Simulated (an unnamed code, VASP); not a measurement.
**One calculation of HgP, two programs**

```
CELL_PARAMETERS angstrom
3.37412 0.00000 0.00000
0.00000 3.37412 0.00000
0.00000 0.00000 3.37412
ATOMIC_POSITIONS crystal
P 0.00000 0.00000 0.00000
Hg 0.50000 0.50000 0.50000
```

Alike in both runs: task single point; functional HSE06; k mesh 3 × 3 × 3; occupations fermi-dirac, width 0.0469 eV; no spin polarisation.

|  | VASP | unnamed code |
| --- | --- | --- |
| version | VASP 6.6.1 | unnamed code |
| potentials or method | VASP PAW PBE potentials, release 64 (P, Hg) | PAW plane waves |
| plane-wave cutoff (eV) | 400 | 420 |
| valence electrons in the cell | 17 | 25 |

|  | VASP | unnamed code | unnamed code less VASP |
| --- | --- | --- | --- |
| pressure (GPa) | 3.2 | 3.0 | -0.11 |

VASP's potentials hold 17 valence electrons a cell and the unnamed code's 25, so a difference there can come from the potentials and not from the codes. The unnamed code's warnings: filled band counts differ across k points, stress exchange threshold loose, stress scf threshold loose.

The k mesh is coarse, so the values compare programs but aren't converged. Neither program's run includes spin-orbit coupling.
